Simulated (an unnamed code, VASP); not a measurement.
## La4MgTi3O12 in VASP and in the unnamed code

```
La Mg Ti O
1.0
     5.59734    0.00000    0.00000
    -0.01657    5.65853    0.00000
    -0.00016   -0.01536    7.93594
La Mg Ti O
4 1 3 12
Direct
  0.00666 0.03860 0.25348
  0.49258 0.54341 0.25404
  0.50742 0.45659 0.74596
  0.99334 0.96140 0.74652
  0.50000 0.00000 0.50000
  0.00000 0.50000 0.00000
  0.00000 0.50000 0.50000
  0.50000 0.00000 0.00000
  0.07615 0.51787 0.74858
  0.21592 0.78460 0.04000
  0.19886 0.78910 0.45725
  0.28644 0.28476 0.04221
  0.28954 0.30226 0.45902
  0.41824 0.02232 0.75484
  0.58176 0.97768 0.24516
  0.71046 0.69774 0.54098
  0.71356 0.71524 0.95779
  0.80114 0.21090 0.54275
  0.78408 0.21540 0.96000
  0.92385 0.48213 0.25142
```

Alike in both runs: task electric field gradients; functional PBE; k mesh 6 × 6 × 4; occupations fermi-dirac, width 0.05 eV; no spin polarisation.

```csv
,VASP,unnamed code
version,VASP 6.6.1,unnamed code
potentials or method,"VASP PAW PBE potentials, release 64 (La, Mg, Ti_sv, O)","plane-wave PAW, scalar-relativistic"
plane-wave cutoff (eV),520,420
valence electrons in the cell,154,162
```

|  | VASP | unnamed code | unnamed code less VASP |
| --- | --- | --- | --- |
| pressure (GPa) | -0.8 | -0.7 | +0.10 |
| traceless stress, the component that is largest in VASP (GPa) | 0.21 | 0.24 | +0.024 |
| rms of the force components (eV/Å) | 0.037 | 0.048 | +0.0102 |
| size of Vzz on the site where it differs most (V/Å²) | 10.5 | 12.5 | +2.05 |

Atom by atom the forces differ by 0.020 eV/Å (rms over components). With one functional, cell and mesh, what is left measures potentials, basis and numerics. VASP's potentials hold 154 valence electrons a cell and the unnamed code's 162, so a difference there can come from the potentials and not from the codes.

Spin-orbit coupling is off throughout.

Time and hardware:

- unnamed code: 114 s of wall time on 2 threads of an Arm Neoverse V2, started by `dft run input.yaml --threads 2 --pin off --max-ram 5120MiB --backend cpu --events-out ev --progress --plain --runs-dir out`.

Each time is that of a single run on a host shared with other jobs, which can slow it. A run may also have computed things that aren't shown. The unnamed code was a development build. These times show the scale of the cost.
